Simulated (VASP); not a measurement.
Write the native input for VASP 6.6.1 that does the following.

```
Task                   : single point
Functional             : LDA
Potentials or basis    : VASP PAW LDA potentials, release 64 (Hg, Hf_pv, Se)
Cutoff                 : 500 eV
k mesh                 : 4 × 4 × 4
Occupations            : gaussian, width 0.05 eV
Spin                   : no spin polarisation
Dipole correction      : no
Further INCAR settings : ALGO = Normal; EDIFF = 1e-06; NBANDS = 28
```

The structure of HfHgSe3 lies in POSCAR:

```
HfHgSe3
1.0
    5.2606830580      0.0000000000      0.0000000000
    0.0000000000      5.2606830580      0.0000000000
    0.0000000000      0.0000000000      5.2606830580
Hg Hf Se
1 1 3
Direct
    0.0000000000      0.0000000000      0.0000000000
    0.5000000000      0.5000000000      0.5000000000
    0.5000000000      0.5000000000      0.0000000000
    0.5000000000      0.0000000000      0.5000000000
    0.0000000000      0.5000000000      0.5000000000
```

The input as run:

INCAR

```
PREC     = Accurate       # precision mode
ENCUT    = 500            # plane-wave cutoff, eV
EDIFF    = 1E-6           # SCF threshold, eV
ISMEAR   = 0              # smearing method
SIGMA    = 0.05           # smearing width, eV
LREAL    = False          # projectors in reciprocal space
LASPH    = True           # aspherical terms in the spheres
NELM     = 120            # most SCF steps
ALGO     = Normal         # electronic algorithm
ISIF     = 2              # what is computed and relaxed
LWAVE    = False          # write WAVECAR
LCHARG   = True           # write CHGCAR
GGA      = CA             # functional
LELF     = True           # ELF
LVHAR    = True         
NBANDS   = 28             # bands
GGA_COMPAT= False
```

KPOINTS

```
Automatic mesh
0
Gamma
  4 4 4
```

Potentials or basis: VASP PAW LDA potentials, release 64 (Hg, Hf_pv, Se).

The run is started by

```bash
$ cat potpaw_LDA.64/Hg/POTCAR potpaw_LDA.64/Hf_pv/POTCAR potpaw_LDA.64/Se/POTCAR > POTCAR
$ mpirun -np 1 vasp_std > vasp.out
```

Results of the run:

```json
{"Pressure": "-5.6 GPa", "Band gap on the k mesh": "zero (bands 20 and 21 overlap by 0.75 eV)"}
```

Caveat: the cell stands under tension; spin-orbit coupling is left out, which moves the levels of the heavy elements.

Wall time 42 s on 1 thread of Intel Xeon 8481C, on a shared host, peak memory 0.22 GiB.
